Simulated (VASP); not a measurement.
# Ge (Imma) in VASP: notebook

The runs below take Ge through single point, with PBE.

Everything below comes from runs of VASP 6.6.1. Logs are shortened: lines on timing, memory, paths and dates and some standing lists are left out, and cuts for length are marked.

**1. The cell of the first run**

It takes space group Imma (No. 74, orthorhombic). The conventional cell has a = 4.062 Å, b = 4.088 Å, c = 5.744 Å, α = 90.00°, β = 90.00°, γ = 90.00°. Within 3.3 Å of Ge (site symmetry mm2) lie 4 Ge at 2.49 to 2.50 Å.

**2. Single point, PBE**

INCAR reads:

```
  PREC = Accurate
  ENCUT = 500
  EDIFF = 1E-6
  ISMEAR = 0
  SIGMA = 0.1
  LREAL = F
  LASPH = T
  NELM = 120
  ALGO = Normal
  ISIF = 2
  LWAVE = F
  LCHARG = F
  GGA = PE
  NBANDS = 36
  GGA_COMPAT = F
```

KPOINTS reads:

```
regular mesh
0
Gamma
  4 4 4
```

POSCAR reads:

```
Ge
1.0
    4.0619603514      0.0000000000      0.0000000000
    0.0000000000      5.7444794188      0.0000000000
    0.0000000000      0.0000000000      4.0877770704
Ge
4
Direct
    0.0000000000      0.0000000000      0.0000000000
    0.5000000000      0.5000000000      0.5000000000
    0.0000000000      0.2500000000      0.5000000000
    0.5000000000      0.7500000000      0.0000000000
```

Potentials or basis: VASP PAW PBE potentials, release 64 (Ge_d).

Command:

```
cat potpaw_PBE.64/Ge_d/POTCAR > POTCAR
mpirun -np 1 vasp_std > vasp.out
```

OUTCAR:

```text
PREC = Accurate
   ENCUT = 500
   EDIFF = 1E-6
   ISMEAR = 0
   LREAL = F
   LASPH = T
   NELM = 120
   ISIF = 2
   GGA = PE

 ion  position               nearest neighbor table
   1  0.000  0.000  0.000-   4 2.49   4 2.49   3 2.50   3 2.50
   2  0.500  0.500  0.500-   3 2.49   3 2.49   4 2.50   4 2.50
   3  0.000  0.250  0.500-   2 2.49   2 2.49   1 2.50   1 2.50
   4  0.500  0.750  0.000-   1 2.49   1 2.49   2 2.50   2 2.50

  LATTYP: Found a simple orthorhombic cell.
 ALAT       =     4.0619603514
 B/A-ratio  =     1.0063557290
 C/A-ratio  =     1.4142135624

  Lattice vectors:

 A1 = (  -4.0619603514,   0.0000000000,   0.0000000000)
 A2 = (   0.0000000000,   0.0000000000,   4.0877770704)
 A3 = (   0.0000000000,   5.7444794188,   0.0000000000)

Analysis of symmetry for initial positions (statically):
=====================================================================
 Subroutine PRICEL returns following result:

  LATTYP: Found a body centered orthorhombic cell.
 ALAT       =     4.0619603514
 B/A-ratio  =     1.0063557290
 C/A-ratio  =     1.4142135624

  Lattice vectors:

 A1 = (   2.0309801757,   2.8722397094,   2.0438885352)
 A2 = (  -2.0309801757,   2.8722397094,  -2.0438885352)
 A3 = (  -2.0309801757,  -2.8722397094,   2.0438885352)

   2 primitive cells build up your supercell.

 Routine SETGRP: Setting up the symmetry group for a
 simple orthorhombic supercell.

 Subroutine GETGRP returns: Found  8 space group operations
 (whereof  4 operations were pure point group operations)
 out of a pool of  8 trial point group operations.

The static configuration has the point symmetry C_2v.
 The point group associated with its full space group is D_2h.

Analysis of symmetry for dynamics (positions and initial velocities):
=====================================================================
 Subroutine PRICEL returns following result:

  LATTYP: Found a body centered orthorhombic cell.
 ALAT       =     4.0619603514
 B/A-ratio  =     1.0063557290
 C/A-ratio  =     1.4142135624

  Lattice vectors:

 A1 = (   2.0309801757,   2.8722397094,   2.0438885352)
[... 100 lines left out ...]
   ions per type =               4
   NGX,Y,Z   is equivalent  to a cutoff of  12.28, 12.15, 12.20 a.u.
   NGXF,Y,Z  is equivalent  to a cutoff of  24.56, 24.31, 24.40 a.u.
 SYSTEM =  unknown system
   PREC   = accura    normal or accurate (medium, high low for compatibility)
   ISTART =      0    job   : 0-new  1-cont  2-samecut
   ICHARG =      2    charge: 1-file 2-atom 10-const
   ISPIN  =      1    spin polarized calculation?
   LNONCOLLINEAR =      F non collinear calculations
   LSORBIT =      F    spin-orbit coupling
   LASPH  =      T    aspherical Exc in radial PAW
   ENCUT  =  500.0 eV  36.75 Ry    6.06 a.u.   7.41 10.47  7.45*2*pi/ulx,y,z
   NELM   =    120;   NELMIN=  2; NELMDL= -5     # of ELM steps
   EDIFF  = 0.1E-05   stopping-criterion for ELM
   LREAL  =      F    real-space projection
   EDIFFG = 0.1E-04   stopping-criterion for IOM
   NSW    =      0    number of steps for IOM
   IBRION =     -1    ionic relax: 0-MD 1-quasi-New 2-CG
   NFREE  =      0    steps in history (QN), initial steepest desc. (CG)
   ISIF   =      2    stress and relaxation
   ISYM   =      2    0-nonsym 1-usesym 2-fastsym
   POTIM  = 0.5000    time-step for ionic-motion
   TEBEG  =    0.0;   TEEND  =   0.0 temperature during run
   PSTRESS=    0.0 pullay stress
   NELECT =      56.0000    total number of electrons
   NUPDOWN=      -1.0000    fix difference up-down
   EMIN   =  10.00;   EMAX   =-10.00  energy-range for DOS
   EFERMI =   0.00;   METHOD = LEGACY
   ISMEAR =     0;   SIGMA  =   0.10  broadening in eV -4-tet -1-fermi 0-gaus
   EFERMI_NEDOS =   21; number of points for ismear=-14 and -15
   IALGO  =     38    algorithm
   IMIX   =      4    mixing-type and parameters
     AMIX     =   0.40;   BMIX     =  1.00
     AMIX_MAG =   1.60;   BMIX_MAG =  1.00
  volume/ion in A,a.u.               =      23.85       160.92
  Fermi-wavevector in a.u.,A,eV,Ry     =   1.370818  2.590470 25.567262  1.879141
  Thomas-Fermi vector in A             =   2.496570
   LORBIT       =      0    0 simple, 1 ext, 2 COOP (PROOUT), +10 PAW based schemes
   GGA     = PE    functional components
   LHFCALC =     F    Hartree Fock is set to
   AEXX    =    0.0000 exact exchange contribution
   IVDW    =     0    specifies the selected vdW correction
   LEPSILON=     F    determine dielectric tensor
   LRPA    =     F    only Hartree local field effects (RPA)
 non-spin polarized calculation
 Gauss-broadening in eV      SIGMA  =   0.10
  energy-cutoff  :      500.00
  volume of cell :       95.38
 maximum number of plane-waves:      2445
 NGX is ok and might be reduce to    30

 number of electron      55.9999943 magnetization

 Free energy of the ion-electron system (eV)
  ---------------------------------------------------
  ext. energy  EPLUGINS =         0.00000000
  ---------------------------------------------------
  free energy    TOTEN  =       -17.89587263 eV

  energy without entropy =      -17.89086959  energy(sigma->0) =      -17.89337111

 E-fermi :   4.4886     XC(G=0):  -9.6695

 val. band max:        4.1430926397   @ k =   0.0000   0.0000   0.2500
 cond. band min:       4.5048717297   @ k =   0.0000   0.0000   0.0000
 fundamental gap:      0.3617790900
 Fermi energy:         4.4885705072

 k-point     1 :       0.0000    0.0000    0.0000
  band No.  band energies     occupation
      1     -20.2598      2.00000
      2     -20.2561      2.00000
      3     -20.2309      2.00000
      4     -20.2255      2.00000
      5     -20.2200      2.00000
      6     -20.1997      2.00000
[... 925 lines left out ...]
     35      11.8661      0.00000
     36      11.8661      0.00000

 [... further k-points ...]
[... 5 lines left out ...]
  --------------------------------------------------------------------------------------
  -------------------------------------------------------------------------------------
  Total        0.7801690     -0.2724394      0.3188858      0.0000000      0.0000000      0.0000000
  in kB       13.1046586     -4.5762203      5.3563895      0.0000000      0.0000000      0.0000000
  external PRESSURE =       4.6282759 kB  Pullay stress =       0.0000000 kB

 VOLUME and BASIS-vectors are now :
 -----------------------------------------------------------------------------
  energy-cutoff  :      500.00
  volume of cell :       95.38
      direct lattice vectors                 reciprocal lattice vectors
     4.061960351  0.000000000  0.000000000     0.246186549  0.000000000  0.000000000
     0.000000000  5.744479419  0.000000000     0.000000000  0.174080178  0.000000000
     0.000000000  0.000000000  4.087777070     0.000000000  0.000000000  0.244631736

 POSITION                                       TOTAL-FORCE (eV/Angst)
 -----------------------------------------------------------------------------------
      0.00000      0.00000      0.00000         0.000000      0.057750      0.000000
      2.03098      2.87224      2.04389        -0.000000      0.057750     -0.000000
      0.00000      1.43612      2.04389         0.000000     -0.057750     -0.000000
      2.03098      4.30836      0.00000         0.000000     -0.057750      0.000000
 -----------------------------------------------------------------------------------
    total drift:                                0.000000      0.000000      0.000000

  FREE ENERGIE OF THE ION-ELECTRON SYSTEM (eV)
  ---------------------------------------------------
  free  energy   TOTEN  =       -17.8958726348 eV

  energy  without entropy=      -17.8908695883  energy(sigma->0) =      -17.89337111
```

OSZICAR:

```text
N       E                     dE             d eps       ncg     rms          rms(c)
DAV:   1     0.495742535700E+03    0.49574E+03   -0.27669E+04  2216   0.413E+03
DAV:   2     0.669451052452E+02   -0.42880E+03   -0.41768E+03  1944   0.808E+02
DAV:   3    -0.134569088609E+02   -0.80402E+02   -0.79446E+02  2096   0.203E+02
DAV:   4    -0.179521519526E+02   -0.44952E+01   -0.44801E+01  2208   0.558E+01
DAV:   5    -0.180448310923E+02   -0.92679E-01   -0.92659E-01  2140   0.895E+00    0.428E+00
DAV:   6    -0.179444632274E+02    0.10037E+00   -0.61833E-02  2148   0.200E+00    0.253E+00
DAV:   7    -0.178914508472E+02    0.53012E-01   -0.95831E-02  2052   0.220E+00    0.190E-01
DAV:   8    -0.178950303386E+02   -0.35795E-02   -0.12030E-02  2088   0.105E+00    0.786E-02
DAV:   9    -0.178958313396E+02   -0.80100E-03   -0.86724E-04  2084   0.146E-01    0.196E-02
DAV:  10    -0.178958665444E+02   -0.35205E-04   -0.72147E-05  2308   0.799E-02    0.698E-03
DAV:  11    -0.178958718684E+02   -0.53240E-05   -0.13936E-05  1716   0.216E-02    0.292E-03
DAV:  12    -0.178958726348E+02   -0.76637E-06   -0.15143E-06  1452   0.118E-02
   1 F= -.17895873E+02 E0= -.17893371E+02  d E =-.500305E-02
```

It took 89 s on 1 thread of Oxide Virtual Turin-like, shared host; peak memory 0.18 GiB.

What came out:

| Item | Value |
| --- | --- |
| Free energy | -17.8959 eV |
| Pressure | 0.5 GPa |
| Largest force | 0.058 eV/Å |
| Band gap on the k mesh | 0.01 eV |

Forces on the atoms (eV/Å):
```
Ge   0.000  0.058  0.000
Ge   0.000  0.058  0.000
Ge   0.000 -0.058  0.000
Ge   0.000 -0.058  0.000
```

Levels at points of the mesh, in eV from the valence-band top:
| k point | band 26 | band 27 | band 28 | band 29 | band 30 | band 31 |
| --- | --- | --- | --- | --- | --- | --- |
| (0.00, 0.00, 0.00) | -0.43 | 0.00 | 0.00 | 0.02 | 0.77 | 0.83 |
| (0.50, 0.00, 0.00) | -3.62 | -1.44 | -1.44 | 1.81 | 1.81 | 4.64 |
| (0.00, 0.50, 0.00) | -1.94 | -1.90 | -1.90 | 1.04 | 1.04 | 2.61 |
| (0.50, 0.50, 0.00) | -1.35 | -1.33 | -1.33 | 0.01 | 0.01 | 3.67 |
| (0.00, 0.00, 0.50) | -3.63 | -1.42 | -1.42 | 1.87 | 1.87 | 4.71 |
| (0.50, 0.00, 0.50) | -2.89 | -2.89 | -2.89 | 0.83 | 0.83 | 0.83 |
| (0.00, 0.50, 0.50) | -1.33 | -1.29 | -1.29 | 0.06 | 0.06 | 3.71 |
| (0.50, 0.50, 0.50) | -3.66 | -3.66 | -3.66 | 4.15 | 4.15 | 4.15 |

Caveat: the smearing spreads over this small gap. A k mesh can miss the band edges.

**3. Single point, PBE**

INCAR reads:

```
PREC     = Accurate       # precision mode
ENCUT    = 500            # plane-wave cutoff, eV
EDIFF    = 1E-6           # SCF threshold, eV
ISMEAR   = 0              # smearing method
SIGMA    = 0.1            # smearing width, eV
LREAL    = False          # projectors in reciprocal space
LASPH    = True           # aspherical terms in the spheres
NELM     = 120            # most SCF steps
ALGO     = Normal         # electronic algorithm
ISIF     = 2              # what is computed and relaxed
LWAVE    = False          # write WAVECAR
LCHARG   = False          # write CHGCAR
GGA      = PE             # functional
NBANDS   = 36             # bands
GGA_COMPAT= False
```

KPOINTS reads:

```
regular mesh
0
Gamma
  10 8 10
```

POSCAR reads:

```
Ge
1.0
    4.0619603514      0.0000000000      0.0000000000
    0.0000000000      5.7444794188      0.0000000000
    0.0000000000      0.0000000000      4.0810438414
Ge
4
Direct
    0.0000000000      0.0002797663      0.0000000000
    0.5000000000      0.5002797663      0.5000000000
    0.0000000000      0.2497202337      0.5000000000
    0.5000000000      0.7497202337      0.0000000000
```

Potentials or basis: VASP PAW PBE potentials, release 64 (Ge_d).

Command:

```
cat potpaw_PBE.64/Ge_d/POTCAR > POTCAR
mpirun -np 1 vasp_std > vasp.out
```

It took 8.1 min on 1 thread of Oxide Virtual Turin-like, shared host; peak memory 0.45 GiB.

The run converged. Its results:

```yaml
Free_energy: -18.0712 eV
Pressure: 0.2 GPa
Largest_force: 0.004 eV/Å
Band_gap_on_the_k_mesh: zero (filled and empty bands touch)
```

Forces on the atoms (eV/Å):
```
Ge   0.000  0.004  0.000
Ge   0.000  0.004  0.000
Ge   0.000 -0.004  0.000
Ge   0.000 -0.004  0.000
```

Stress tensor (GPa, compression positive):
```
 0.37  0.00  0.00
 0.00  0.23  0.00
 0.00  0.00 -0.15
```

Levels at points of the mesh, in eV from the Fermi level:
```
           k point  band 25  band 26  band 27  band 28  band 29  band 30  band 31  band 32
(0.00, 0.00, 0.00)    -2.88    -0.42    -0.02     0.01     0.01     0.77     0.84     2.51
(0.50, 0.00, 0.00)    -3.63    -3.63    -1.45    -1.45     1.82     1.82     4.67     4.67
(0.00, 0.50, 0.00)    -1.95    -1.95    -1.90    -1.90     1.05     1.05     2.62     2.62
(0.50, 0.50, 0.00)    -1.35    -1.35    -1.32    -1.32     0.01     0.01     3.70     3.70
(0.00, 0.00, 0.50)    -3.63    -3.63    -1.41    -1.41     1.88     1.88     4.69     4.69
(0.50, 0.00, 0.50)    -2.89    -2.89    -2.89    -2.89     0.82     0.82     0.82     0.82
(0.00, 0.50, 0.50)    -1.32    -1.32    -1.31    -1.31     0.06     0.06     3.73     3.73
(0.50, 0.50, 0.50)    -3.67    -3.67    -3.67    -3.67     4.14     4.14     4.14     4.14
```

Caveat: semilocal functionals underestimate gaps, and a narrow one can read as zero.

(Part 1 of 2 ends here.)

The gap in the log of VASP goes by the Fermi energy; the results here count the filled bands.